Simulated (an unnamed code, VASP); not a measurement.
## YSbS5 in VASP and in the unnamed code

INCAR

```
SYSTEM = YSbS5
ALGO = Normal ; EDIFF = 1E-7
EDIFFG = -0.04 ; ENCUT = 500
GGA = PE ; GGA_COMPAT = .False.
IBRION = 2 ; ISIF = 3
ISMEAR = 0 ; LASPH = .True.
LCHARG = .False. ; LREAL = .False.
LWAVE = .False. ; NELM = 120
NELMIN = 4 ; NSW = 90
PREC = Accurate ; SIGMA = 0.1
```

File KPOINTS:

```
k-points
0
Gamma
  4 4 2
  0 0 0
```

Contents of POSCAR:

```
YSbS5
1.0
    4.4556692400      0.0000000000      0.0000000000
    0.0000000000      4.4556692400      0.0000000000
    0.0000000000      0.0000000000      8.0028752700
Y Sb S
1 1 5
Direct
    0.0000000000      0.0000000000      0.5000000000
    0.5000000000      0.5000000000      0.0000000000
    0.0000000000      0.0000000000      0.0000000000
    0.5000000000      0.0000000000      0.7029939900
    0.0000000000      0.5000000000      0.7029939900
    0.5000000000      0.0000000000      0.2970060100
    0.0000000000      0.5000000000      0.2970060100
```

Input for the unnamed code:

```yaml
crystal:
  lattice:
    - [4.45566924, 0.0, 0.0]
    - [0.0, 4.45566924, 0.0]
    - [0.0, 0.0, 8.00287527]
  atoms:
    - { symbol: "Y", position: [0.0, 0.0, 0.5] }
    - { symbol: Sb, position: [0.5, 0.5, 0.0] }
    - { symbol: S, position: [0.0, 0.0, 0.0] }
    - { symbol: S, position: [0.5, 0.0, 0.70299399] }
    - { symbol: S, position: [0.0, 0.5, 0.70299399] }
    - { symbol: S, position: [0.5, 0.0, 0.29700601] }
    - { symbol: S, position: [0.0, 0.5, 0.29700601] }
basis:
  ecutwfc: 420
kpoints:
  mp_grid: { grid: [4, 4, 2] }
hamiltonian:
  xc: pbe
scf:
  occupations: { method: gaussian, width: 0.1 }
  lower_state_search: "off"
output:
  forces: true
  stress: true
  eigenvalues: true
relax:
  adjacent_minimum: "off"
  f_tol: 0.04
  max_steps: 70
  cell: { stress_tol: 0.4 }
```

Change from the starting cell: species swapped into the AgPPt5 type (P4/mmm, No. 123).

Alike in both runs: task relaxation of cell and atoms; functional PBE; k mesh 4 × 4 × 2; occupations gaussian, width 0.1 eV; no spin polarisation.

|  | VASP | unnamed code |
| --- | --- | --- |
| version | VASP 6.6.1 | unnamed code |
| potentials or method | VASP PAW PBE potentials, release 64 (Y_sv, Sb_d_GW, S) | scalar-relativistic, plane waves, PAW |
| plane-wave cutoff (eV) | 500 | 420 |
| valence electrons in the cell | 56 | 56 |

|  | VASP | unnamed code | unnamed code less VASP |
| --- | --- | --- | --- |
| gap on the k mesh at the Fermi level, each at its own relaxed structure (eV) | none | none | - |
| relaxed volume (Å³/atom) | 23.53 | 24.28 | +0.753 |
| relaxed length of the cell vector where the two differ most in proportion (Å) | 11.189 | 11.542 | +0.3522 |

A gap of «none» marks a metal or a gap that the smearing closes.

The k mesh is coarse, so the values compare programs but aren't converged. Neither program's run includes spin-orbit coupling.

Time and hardware:

- unnamed code: 88 s of wall time on 1 thread of an Intel Xeon Platinum 8259CL (Skylake/Cascade Lake), started by `dft run input.yaml --threads 1 --pin off --max-ram 2048MiB --backend cpu --events-out ev --progress --plain --runs-dir out`.

Each run was timed once on a shared host, so it is rough. The unnamed code's time covers its whole relaxation, of 17 steps. The unnamed code was a development build.
